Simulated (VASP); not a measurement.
# Si16HC16 (a cell with a defect) in VASP: notebook

Runs on Si16HC16 (a cell with a defect). Level: PBE. Tasks: single point.

All numbers are computed with VASP 6.6.1; they aren't measurements. Logs are shortened: lines on timing, memory, paths and dates and some standing lists are left out, and cuts for length are marked.

### Step 1. The cell of the first run

The cell holds a defect, 33 atoms: a = 7.586 Å, b = 7.586 Å, c = 7.586 Å, α = 109.47°, β = 109.47°, γ = 109.47°.

### Step 2. Single point, PBE

Input file INCAR:

```
SYSTEM = Si16HC16
PREC = Accurate
ENCUT = 520
EDIFF = 1E-6
ISMEAR = -1
SIGMA = 0.01
LREAL = Auto
LASPH = .TRUE.
NELM = 120
ALGO = Normal
ISIF = 2
LWAVE = .FALSE.
LCHARG = .FALSE.
GGA = PE
NBANDS = 86
NELECT = 128.0
GGA_COMPAT = .FALSE.
```

Input file KPOINTS:

```
regular mesh
0
G
  1 1 1
  0 0 0
```

Input file POSCAR:

```
Si16HC16
1.0
   -4.3797050000      4.3797050000     -4.3797050000
    4.3797050000      4.3797050000      4.3797050000
    4.3797050000     -4.3797050000     -4.3797050000
Si C H
16 16 1
Direct
   -0.0038440945     -0.0026268893      0.7481419411
    0.0014427912      0.2492585688      0.5018817477
    0.0125374883      0.5083527315      0.2597986622
    0.0016278494      0.7488780637      0.0001877980
    0.2488650491     -0.0009973274      0.4964844664
    0.2509723828      0.2492601671      0.2496690987
    0.2480438751      0.5011400311      0.0000215768
    0.2532409146      0.7515112319      0.7530135021
    0.5015374323     -0.0022616820      0.2508804817
    0.4751990145      0.2492360787     -0.0129118285
    0.4991179771      0.4995145792      0.7467439017
    0.5020201132      0.7496701262      0.5005955881
    0.7534248311     -0.0098208669      0.0007075819
    0.7465357827      0.2492753507      0.7489276104
    0.7530606513      0.5007870393      0.5024025591
    0.7509708987      0.7469786207      0.2507493085
    0.0020059570     -0.0021080187     -0.0011034990
   -0.0032217923      0.2492619937      0.7539963308
    0.0044634285      0.5011093213      0.5040080325
    0.0009214091      0.7476368842      0.2482433178
    0.2449312225     -0.0025054199      0.7436696079
    0.2503320429      0.2492645053      0.4991860182
    0.2534030260      0.5006428515      0.2502795280
    0.2518905954      0.7514966191      0.0023885170
    0.5009307705      0.0002565241      0.5028844408
    0.5021261706      0.2492508057      0.2465475414
    0.4966706662      0.5009796322     -0.0045845554
    0.5025320199      0.7508833357      0.7498643173
    0.7526061687     -0.0025968644      0.2521600199
    0.7509584550      0.2492600529      0.0191636195
    0.7499490262      0.4982933782      0.7519046374
    0.7496487777      0.7470201760      0.5001516084
    0.6979651598      0.2495478577      0.1456612945
```

Potentials or basis: VASP PAW PBE potentials, release 64 (Si, C, H).

On the command line:

```bash
$ cat potpaw_PBE.64/Si/POTCAR potpaw_PBE.64/C/POTCAR potpaw_PBE.64/H/POTCAR > POTCAR
$ mpirun -np 1 vasp_gam > vasp.out
```

OUTCAR:

```text
SYSTEM = Si16HC16
   PREC = Accurate
   ENCUT = 520
   EDIFF = 1E-6
   ISMEAR = -1
   LREAL = Auto
   LASPH = .TRUE.
   NELM = 120
   ISIF = 2
   GGA = PE
   NELECT = 128.0

 ion  position               nearest neighbor table
   1  0.996  0.997  0.748-  32 1.88  17 1.89  18 1.89  21 1.90  10 2.97  12 3.06  13 3.07  15 3.08
                            16 3.08   2 3.09   4 3.10  14 3.11   6 3.11   8 3.12   7 3.12   5 3.12
   2  0.001  0.249  0.502-  22 1.89  19 1.90  29 1.90  18 1.92  11 3.08   5 3.08   7 3.09   1 3.09
                             9 3.10  15 3.10  13 3.11   3 3.11   6 3.11  14 3.11   8 3.11  16 3.11
   3  0.013  0.508  0.260-  23 1.87  20 1.88  19 1.89  30 1.93  12 3.03   5 3.04   8 3.06   7 3.07
                             6 3.08   4 3.10  16 3.10   2 3.11  15 3.11
   4  0.002  0.749  0.000-  24 1.89  20 1.89  17 1.89  31 1.90  13 3.03   7 3.06   5 3.07  15 3.08
                             8 3.09  14 3.09   9 3.10   3 3.10   6 3.10   1 3.10  16 3.10  11 3.11
   5  0.249  0.999  0.496-  22 1.89  21 1.89  20 1.89  25 1.89   3 3.04  10 3.04   4 3.07   6 3.08
                            14 3.08   2 3.08  16 3.08   9 3.09  11 3.10  12 3.11   8 3.12   1 3.12
   6  0.251  0.249  0.250-  22 1.89  17 1.90  23 1.90  26 1.91  10 3.02   5 3.08  11 3.08   3 3.08
                            13 3.08   4 3.10  12 3.10   1 3.11   7 3.11   2 3.11   9 3.11  15 3.11
   7  0.248  0.501  0.000-  24 1.88  23 1.89  18 1.89  27 1.90  10 2.97   4 3.06   3 3.07   9 3.08
                             8 3.08   2 3.09  12 3.10  14 3.11   6 3.11  16 3.12   1 3.12  11 3.12
   8  0.253  0.752  0.753-  19 1.89  24 1.90  28 1.90  21 1.91   3 3.06   7 3.08   9 3.08  11 3.08
                            10 3.09   4 3.09  15 3.10  13 3.10  12 3.10   2 3.11   1 3.12   5 3.12
   9  0.502  0.998  0.251-  24 1.88  29 1.90  25 1.91  26 1.92   7 3.08  12 3.08   8 3.08  14 3.09
                             5 3.09   2 3.10   4 3.10  16 3.10   6 3.11  13 3.11  15 3.12
  10  0.475  0.249  0.987-  33 1.72  21 1.84  27 1.84  26 1.91  30 2.02   1 2.97   7 2.97   6 3.02
                             5 3.04  11 3.04   8 3.09  16 3.09
  11  0.499  0.500  0.747-  22 1.89  27 1.89  28 1.89  31 1.89  13 3.04  10 3.04  12 3.07   6 3.08
                            14 3.08   2 3.08   8 3.08  15 3.09   5 3.10   4 3.11  16 3.12   7 3.12
  12  0.502  0.750  0.501-  32 1.89  28 1.89  23 1.89  25 1.90   3 3.03   1 3.06  11 3.07   9 3.08
                            16 3.09  14 3.09  15 3.10  13 3.10   6 3.10   7 3.10   8 3.10   5 3.11
  13  0.753  0.990  0.001-  17 1.87  28 1.88  29 1.89  30 1.93   4 3.03  11 3.04  16 3.06   1 3.07
                             6 3.08  12 3.10   8 3.10   2 3.11   9 3.11
  14  0.747  0.249  0.749-  31 1.87  25 1.87  18 1.89  30 2.04  11 3.08   5 3.08  15 3.09   9 3.09
                             4 3.09  12 3.09   7 3.11   1 3.11   2 3.11
  15  0.753  0.501  0.502-  32 1.88  19 1.90  31 1.91  26 1.92   1 3.08   4 3.08  16 3.08  14 3.09
                            11 3.09   2 3.10  12 3.10   8 3.10   6 3.11   3 3.11   9 3.12
  16  0.751  0.747  0.251-  29 1.89  32 1.90  20 1.90  27 1.91  13 3.06   1 3.08  15 3.08   5 3.08
                            10 3.09  12 3.09   9 3.10   3 3.10   4 3.10   2 3.11   7 3.12  11 3.12
  17  0.002  0.998  0.999-  13 1.87   1 1.89   4 1.89   6 1.90
  18  0.997  0.249  0.754-  14 1.89   7 1.89   1 1.89   2 1.92
  19  0.004  0.501  0.504-   8 1.89   3 1.89   2 1.90  15 1.90
  20  0.001  0.748  0.248-   3 1.88   4 1.89   5 1.89  16 1.90
  21  0.245  0.997  0.744-  10 1.84   5 1.89   1 1.90   8 1.91
  22  0.250  0.249  0.499-  11 1.89   5 1.89   6 1.89   2 1.89
  23  0.253  0.501  0.250-   3 1.87   7 1.89  12 1.89   6 1.90
  24  0.252  0.751  0.002-   9 1.88   7 1.88   4 1.89   8 1.90
  25  0.501  0.000  0.503-  14 1.87   5 1.89  12 1.90   9 1.91
  26  0.502  0.249  0.247-  10 1.91   6 1.91   9 1.92  15 1.92
  27  0.497  0.501  0.995-  10 1.84  11 1.89   7 1.90  16 1.91
  28  0.503  0.751  0.750-  13 1.88  12 1.89  11 1.89   8 1.90
  29  0.753  0.997  0.252-  16 1.89  13 1.89   2 1.90   9 1.90
  30  0.751  0.249  0.019-  33 1.16  13 1.93   3 1.93  10 2.02  14 2.04
  31  0.750  0.498  0.752-  14 1.87  11 1.89   4 1.90  15 1.91
  32  0.750  0.747  0.500-  15 1.88   1 1.88  12 1.89  16 1.90
  33  0.698  0.250  0.146-  30 1.16  10 1.72

  LATTYP: Found a body centered cubic cell.
 ALAT       =     8.7594100000

  Lattice vectors:

 A1 = (  -4.3797050000,   4.3797050000,  -4.3797050000)
 A2 = (   4.3797050000,   4.3797050000,   4.3797050000)
 A3 = (   4.3797050000,  -4.3797050000,  -4.3797050000)

Analysis of symmetry for initial positions (statically):
=====================================================================
 Subroutine PRICEL returns:
 Original cell was already a primitive cell.

 Routine SETGRP: Setting up the symmetry group for a
 body centered cubic supercell.

 Subroutine GETGRP returns: Found  1 space group operations
 (whereof  1 operations were pure point group operations)
 out of a pool of 48 trial point group operations.

[... 109 lines left out ...]
Automatic generation of k-mesh.
 Grid dimensions read from file:
 generate k-points for:    1    1    1

 Generating k-lattice:

  Cartesian coordinates                     Fractional coordinates (reciprocal lattice)
     0.000000000  0.114162940 -0.114162940     1.000000000  0.000000000  0.000000000
     0.114162940  0.114162940  0.000000000     0.000000000  1.000000000  0.000000000
     0.114162940  0.000000000 -0.114162940     0.000000000  0.000000000  1.000000000

  Length of vectors
     0.161450778  0.161450778  0.161450778

  Shift w.r.t. Gamma in fractional coordinates (k-lattice)
     0.000000000  0.000000000  0.000000000

 Subroutine IBZKPT returns following result:
 ===========================================

 Found      1 irreducible k-points:

 Following reciprocal coordinates:
            Coordinates               Weight
  0.000000  0.000000  0.000000      1.000000
   k-points           NKPTS =      1   k-points in BZ     NKDIM =      1   number of bands    NBANDS=     86
   number of dos      NEDOS =    301   number of ions     NIONS =     33
   total plane-waves  NPLWV = 175616
   dimension x,y,z NGX =    56 NGY =   56 NGZ =   56
   dimension x,y,z NGXF=   112 NGYF=  112 NGZF=  112
   ions per type =              16  16   1
   NGX,Y,Z   is equivalent  to a cutoff of  12.27, 12.27, 12.27 a.u.
   NGXF,Y,Z  is equivalent  to a cutoff of  24.55, 24.55, 24.55 a.u.
 SYSTEM =  Si16HC16
   PREC   = accura    normal or accurate (medium, high low for compatibility)
   ISTART =      0    job   : 0-new  1-cont  2-samecut
   ICHARG =      2    charge: 1-file 2-atom 10-const
   ISPIN  =      1    spin polarized calculation?
   LNONCOLLINEAR =      F non collinear calculations
   LSORBIT =      F    spin-orbit coupling
   LASPH  =      T    aspherical Exc in radial PAW
   ENCUT  =  520.0 eV  38.22 Ry    6.18 a.u.  14.10 14.10 14.10*2*pi/ulx,y,z
   NELM   =    120;   NELMIN=  2; NELMDL= -5     # of ELM steps
   EDIFF  = 0.1E-05   stopping-criterion for ELM
   LREAL  =      T    real-space projection
   EDIFFG = 0.1E-04   stopping-criterion for IOM
   NSW    =      0    number of steps for IOM
   IBRION =     -1    ionic relax: 0-MD 1-quasi-New 2-CG
   NFREE  =      0    steps in history (QN), initial steepest desc. (CG)
   ISIF   =      2    stress and relaxation
   ISYM   =      2    0-nonsym 1-usesym 2-fastsym
   POTIM  = 0.5000    time-step for ionic-motion
   TEBEG  =    0.0;   TEEND  =   0.0 temperature during run
   PSTRESS=    0.0 pullay stress
   NELECT =     128.0000    total number of electrons
   NUPDOWN=      -1.0000    fix difference up-down
   EMIN   =  10.00;   EMAX   =-10.00  energy-range for DOS
   EFERMI =   0.00;   METHOD = LEGACY
   ISMEAR =    -1;   SIGMA  =   0.01  broadening in eV -4-tet -1-fermi 0-gaus
   EFERMI_NEDOS =   21; number of points for ismear=-14 and -15
   IALGO  =     38    algorithm
   IMIX   =      4    mixing-type and parameters
     AMIX     =   0.40;   BMIX     =  1.00
     AMIX_MAG =   1.60;   BMIX_MAG =  1.00
  volume/ion in A,a.u.               =      10.18        68.72
  Fermi-wavevector in a.u.,A,eV,Ry     =   1.186716  2.242567 19.161000  1.408294
  Thomas-Fermi vector in A             =   2.322882
   LORBIT       =      0    0 simple, 1 ext, 2 COOP (PROOUT), +10 PAW based schemes
   GGA     = PE    functional components
   LHFCALC =     F    Hartree Fock is set to
   AEXX    =    0.0000 exact exchange contribution
   IVDW    =     0    specifies the selected vdW correction
   LEPSILON=     F    determine dielectric tensor
   LRPA    =     F    only Hartree local field effects (RPA)
 non-spin polarized calculation
  energy-cutoff  :      520.00
  volume of cell :      336.04
 maximum number of plane-waves:      4475
   NGX = 29   NGY = 29   NGZ = 29

 number of electron     127.9999999 magnetization

 Free energy of the ion-electron system (eV)
  ---------------------------------------------------
  ext. energy  EPLUGINS =         0.00000000
  ---------------------------------------------------
  free energy    TOTEN  =      -247.51957841 eV

  energy without entropy =     -247.51957841  energy(sigma->0) =     -247.51957841

 E-fermi :   8.3885     XC(G=0): -11.2613

 val. band max:        8.0789134037   @ k =   0.0000   0.0000   0.0000
 cond. band min:       9.2538293626   @ k =   0.0000   0.0000   0.0000
 fundamental gap:      1.1749159589
 Fermi energy:         8.3885345712

 k-point     1 :       0.0000    0.0000    0.0000
  band No.  band energies     occupation
      1      -7.4663      2.00000
      2      -5.6722      2.00000
      3      -4.4464      2.00000
      4      -4.2971      2.00000
      5      -4.2859      2.00000
      6      -4.2779      2.00000
[... 68 lines left out ...]
     75      13.4805      0.00000
     76      13.4978      0.00000
 [bands above 76 left out]

------------------------ aborting loop because EDIFF is reached ----------------------------------------

  FORCE on cell =-STRESS in cart. coord.  units (eV):
  Direction    XX          YY          ZZ          XY          YZ          ZX
  --------------------------------------------------------------------------------------
  -------------------------------------------------------------------------------------
  Total       -6.3558901     -6.3430375     -3.9004463      2.1647806     -1.8266214      1.8239455
  in kB      -30.3034720    -30.2421939    -18.5964615     10.3211929     -8.7089253      8.6961668
  external PRESSURE =     -26.3807092 kB  Pullay stress =       0.0000000 kB

 VOLUME and BASIS-vectors are now :
 -----------------------------------------------------------------------------
  energy-cutoff  :      520.00
  volume of cell :      336.04
      direct lattice vectors                 reciprocal lattice vectors
    -4.379705000  4.379705000 -4.379705000     0.000000000  0.114162940 -0.114162940
     4.379705000  4.379705000  4.379705000     0.114162940  0.114162940  0.000000000
     4.379705000 -4.379705000 -4.379705000     0.114162940  0.000000000 -0.114162940

 POSITION                                       TOTAL-FORCE (eV/Angst)
 -----------------------------------------------------------------------------------
      3.28197      5.45443     -3.27131        -0.009090     -0.016143     -0.002355
      3.28345     -1.10010     -1.11273         0.017285     -0.019244      0.012317
      3.30937      1.14350      1.03368         0.036969      0.077584     -0.045556
      3.27356      3.28617      3.27191        -0.012299      0.001165     -0.010379
      5.45984      3.29084      1.11093         0.044178     -0.002403      0.001391
      1.08598      1.09739     -1.10098         0.059383     -0.057972     -0.021948
[... 25 lines left out ...]
      2.17900      4.36445     -2.20203         0.009595      0.017930      0.004355
     -1.32598      3.51187     -2.60189        -0.665994      0.661218     -0.139401
 -----------------------------------------------------------------------------------
    total drift:                                0.039099      0.021947      0.050524

  FREE ENERGIE OF THE ION-ELECTRON SYSTEM (eV)
  ---------------------------------------------------
  free  energy   TOTEN  =      -247.5195784139 eV

  energy  without entropy=     -247.5195784139  energy(sigma->0) =     -247.51957841
```

Run time: 67 s. Hardware: 1 thread of Intel Xeon (Emerald Rapids), shared host; peak memory 0.38 GiB.

What came out:

* Free energy: -247.5196 eV
* Largest force: 0.949 eV/Å

Forces on the atoms (eV/Å):
```
Si  -0.009 -0.016 -0.002
Si   0.017 -0.019  0.012
Si   0.037  0.078 -0.046
Si  -0.012  0.001 -0.010
Si   0.044 -0.002  0.001
Si   0.059 -0.058 -0.022
Si   0.014  0.007 -0.006
Si   0.016 -0.026  0.005
Si   0.049  0.032  0.092
Si   0.168 -0.173 -0.070
Si   0.003 -0.042  0.002
Si  -0.004  0.014 -0.010
Si  -0.074 -0.040 -0.045
Si  -0.008  0.010  0.050
Si  -0.033 -0.052  0.095
Si   0.025 -0.014  0.003
C   -0.003 -0.031  0.017
C    0.040 -0.039 -0.008
C   -0.007 -0.026  0.043
C    0.023  0.002  0.018
C    0.012  0.010 -0.032
C    0.053 -0.067  0.005
C    0.034  0.001  0.019
C   -0.008 -0.005 -0.003
C    0.014 -0.004  0.001
C    0.192 -0.193  0.140
C   -0.010 -0.003 -0.035
C   -0.004 -0.022  0.014
C    0.028  0.007  0.038
C   -0.004  0.002 -0.137
C    0.005 -0.010  0.007
C    0.010  0.018  0.004
H   -0.666  0.661 -0.139
```

Levels at points of the mesh, in eV from the Fermi level:
```tsv
k point	band 62	band 63	band 64	band 65	band 66	band 67
(0.00, 0.00, 0.00)	-0.40	-0.36	-0.31	0.87	1.04	1.07
```

Caveat: the k points lie up to 1.01 Å⁻¹ apart, too coarse for converged energies, forces and pressures; the cell carries a net charge on a neutralising background, which shifts energy and pressure; the cell is charged against a uniform background, so pressure and absolute levels hang on convention.

### Step 3. Single point, PBE

Input file INCAR:

```
ALGO     = Normal         # electronic algorithm
EDIFF    = 1E-6           # SCF threshold, eV
ENCUT    = 520            # plane-wave cutoff, eV
GGA      = PE             # functional
GGA_COMPAT= F            
ISIF     = 2              # what is computed and relaxed
ISMEAR   = -1             # smearing method
LASPH    = T              # aspherical terms in the spheres
LCHARG   = F              # write CHGCAR
LREAL    = Auto         
LWAVE    = F              # write WAVECAR
NBANDS   = 86             # bands
NELECT   = 128.0        
NELM     = 120            # most SCF steps
PREC     = Accurate       # precision mode
SIGMA    = 0.01           # smearing width, eV
```

Input file KPOINTS:

```
k-points
0
Gamma
  1 1 1
```

Input file POSCAR:

```
Si16HC16
1.0
   -4.3797050000      4.3797050000     -4.3797050000
    4.3797050000      4.3797050000      4.3797050000
    4.3797050000     -4.3797050000     -4.3797050000
Si C H
16 16 1
Direct
   -0.0029724605     -0.0006563227      0.7487668690
    0.0021209191      0.2494247900      0.5009871669
    0.0023501583      0.5007854410      0.2524559303
    0.0009114769      0.7499694614      0.0020750256
    0.2484731278     -0.0024295015      0.4962362762
    0.2488269187      0.2493865454      0.2463236679
    0.2470829656      0.4995043045     -0.0011493925
    0.2531355422      0.7515413709      0.7529245691
    0.5005373650     -0.0101281936      0.2533662655
    0.4883357441      0.2494316398     -0.0246759770
    0.5003147472      0.5012587606      0.7480514099
    0.5003556176      0.7488680174      0.5015180246
    0.7509645056     -0.0019733064      0.0010675377
    0.7501335136      0.2494110905      0.7502937983
    0.7600622645      0.5089390724      0.5128967590
    0.7510102849      0.7472881164      0.2508093582
    0.0030551144      0.0003910081      0.0006447923
   -0.0003052717      0.2494340372      0.7497944496
    0.0038927279      0.5011938019      0.5039156747
    0.0004560809      0.7473857258      0.2497491269
    0.2443620061     -0.0021187500      0.7452700581
    0.2543305999      0.2494109763      0.4966280834
    0.2520939196      0.4984310587      0.2496727519
    0.2499740279      0.7508229436      0.0021740049
    0.4990260760     -0.0022681893      0.5018427040
    0.5186284236      0.2494697702      0.2523161948
    0.4958559994      0.5009485799     -0.0032499906
    0.5024776783      0.7514435333      0.7517540565
    0.7521065917     -0.0023414819      0.2521329633
    0.7469964301      0.2493972768      0.0011214226
    0.7507346956      0.5011062389      0.7535671923
    0.7486213113      0.7480711600      0.5008308779
    0.6445251450      0.2493626854      0.2013099056
```

Potentials or basis: VASP PAW PBE potentials, release 64 (Si, C, H).

On the command line:

```bash
$ cat potpaw_PBE.64/Si/POTCAR potpaw_PBE.64/C/POTCAR potpaw_PBE.64/H/POTCAR > POTCAR
$ mpirun -np 1 vasp_gam > vasp.out
```

It took 2.4 min on 1 thread of Intel Xeon (Emerald Rapids), shared host; peak memory 0.38 GiB.

It converged, with:

| Quantity | Value |
| --- | --- |
| Free energy | -247.5531 eV |
| Largest force | 0.739 eV/Å |

Forces in eV/Å, atoms in the order of the input:
```
Si  -0.002  0.037  0.000
Si  -0.015  0.015  0.014
Si  -0.042 -0.030  0.079
Si   0.011 -0.002 -0.007
Si  -0.013 -0.006 -0.005
Si   0.010 -0.005  0.036
Si  -0.035  0.007  0.000
Si  -0.024  0.010  0.006
Si  -0.039 -0.072 -0.047
Si  -0.140  0.142 -0.066
Si   0.006  0.011 -0.009
Si   0.002 -0.007 -0.008
Si   0.030  0.042  0.078
Si  -0.047  0.044 -0.021
Si   0.078  0.045 -0.050
Si  -0.011  0.024  0.006
C    0.004  0.009  0.007
C   -0.056  0.043  0.005
C   -0.034 -0.016  0.046
C    0.018  0.011  0.010
C    0.003  0.012 -0.030
C   -0.027  0.027  0.002
C   -0.004 -0.007  0.012
C   -0.018 -0.009  0.008
C   -0.029 -0.001  0.013
C    0.015 -0.024 -0.080
C   -0.006 -0.005 -0.041
C   -0.010 -0.012  0.003
C    0.012  0.030  0.039
C   -0.152  0.152  0.099
C   -0.002  0.028  0.016
C    0.001  0.021  0.016
H    0.514 -0.515 -0.130
```

Levels at points of the mesh, in eV from the Fermi level:
| k point | band 60 | band 61 | band 62 | band 63 | band 64 | band 65 | band 66 | band 67 | band 68 | band 69 |
| --- | --- | --- | --- | --- | --- | --- | --- | --- | --- | --- |
| (0.00, 0.00, 0.00) | -1.44 | -1.41 | -0.40 | -0.36 | -0.31 | 0.86 | 1.05 | 1.07 | 2.85 | 3.90 |

Caveat: the k points lie up to 1.01 Å⁻¹ apart, too coarse for converged energies, forces and pressures; the cell carries a net charge on a neutralising background, which shifts energy and pressure; the cell is charged against a uniform background, so pressure and absolute levels hang on convention.
